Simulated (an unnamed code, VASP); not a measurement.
**Ti2C in VASP and in the unnamed code**

```
CELL_PARAMETERS angstrom
1.54070 0.88952 4.81377
-1.54070 0.88952 4.81377
0.00000 -1.77905 4.81377
ATOMIC_POSITIONS crystal
Ti 0.75450 0.75450 0.75450
Ti 0.24550 0.24550 0.24550
C 0.50000 0.50000 0.50000
```

Alike in both runs: task single point; functional PBEsol; k mesh 10 × 10 × 10; occupations fermi-dirac, width 0.05 eV; no spin polarisation.

```csv
,VASP,unnamed code
version,VASP 6.6.1,unnamed code
potentials or method,"VASP PAW PBE potentials, release 64 (Ti_sv, C), cutoff 520 eV","all-electron LAPW, scalar-relativistic"
```

The unnamed code gave:

```
gap on the k mesh at the Fermi level (eV)                     : none
pressure (GPa)                                                : -4.7
traceless stress, the component that is largest in VASP (GPa) : 0.45
rms of the force components (eV/Å)                            : 0.088
```

Problem. Estimate VASP's values.

Solution. gap on the k mesh at the Fermi level (eV): none; pressure (GPa): -4.5; traceless stress, the component that is largest in VASP (GPa): 0.42; rms of the force components (eV/Å): 0.077.

VASP's potentials were made for PBE, not for PBEsol. Atom by atom the forces differ by 0.011 eV/Å (rms over components). A gap of «none» marks a metal or a gap that the smearing closes. The unnamed code ran all-electron here, and VASP with PAW potentials.

Run times:

|  | VASP | unnamed code |
| --- | --- | --- |
| wall time | not given | 20 s |
| run on | 1 core | 2 threads |
| processor | Intel Xeon 6975P-C (Granite Rapids) | Intel Xeon Platinum 8259CL (Skylake/Cascade Lake) |
| launch command | `mpirun -np 1 vasp_std > vasp.out` | `dft run input.yaml --threads 2 --pin off --max-ram 8192MiB --backend cpu --events-out ev --progress --plain --runs-dir out` |

Each run was timed once on a shared host, so it is rough. A run may also have computed things that aren't shown. The unnamed code was a development build. These times show the scale of the cost.
